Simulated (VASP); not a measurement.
**CdI2: single point with PBE-based screened hybrid with 30 % exact exchange**

The system is CdI2.

```
Cd I
1.0
     4.24701    0.00000    0.00000
    -2.12350    3.67802    0.00000
     0.00000    0.00000    6.89503
Cd I
1 2
Cartesian
  0.0000 0.0000 0.0000
  0.0000 2.4520 1.7196
  2.1235 1.2260 5.1755
```

```yaml
Program: VASP 6.6.1
Task: single point
Functional: PBE-based screened hybrid with 30 % exact exchange
Potentials_or_basis: VASP PAW PBE potentials, release 64 (Cd, I)
Cutoff: 400 eV
k_mesh: 6 × 6 × 2
Occupations: gaussian, width 0.01 eV
Spin: no spin polarisation
```

| Quantity | Value |
| --- | --- |
| Pressure | 0.3 GPa |
| Largest force | 0.105 eV/Å |
| Band gap on the k mesh | 3.94 eV (least direct gap 4.22 eV) |

Forces on the atoms (eV/Å):
```
Cd   0.000  0.000  0.000
I    0.000  0.000 -0.105
I    0.000  0.000  0.105
```

Stress tensor (GPa, compression positive):
```
0.39 0.00 0.00
0.00 0.39 0.00
0.00 0.00 0.23
```

Levels at points of the mesh, in eV from the valence-band top:
| k point | band 10 | band 11 | band 12 | band 13 | band 14 | band 15 | band 16 | band 17 |
| --- | --- | --- | --- | --- | --- | --- | --- | --- |
| (0.00, 0.00, 0.00) | -0.29 | -0.16 | -0.15 | -0.15 | 4.07 | 5.99 | 8.07 | 8.07 |
| (0.50, 0.00, 0.00) | -2.17 | -1.63 | -0.74 | -0.14 | 4.22 | 6.57 | 7.44 | 8.23 |
| (0.00, 0.00, 0.50) | -0.43 | -0.43 | 0.00 | 0.00 | 5.26 | 6.05 | 7.85 | 7.85 |
| (0.50, 0.00, 0.50) | -1.41 | -1.32 | -0.56 | -0.48 | 3.94 | 6.45 | 7.44 | 8.13 |

Wall time 38 min on 1 thread of AMD EPYC 7R13 Processor (Zen 3), with other jobs on the host, peak memory 0.29 GiB.

Caveat: the k points lie up to 0.46 Å⁻¹ apart; the PAW data sets were made with another functional, which shifts forces and pressure a little; spin-orbit coupling is left out, which moves the levels of the heavy elements. A k mesh can miss the band edges.
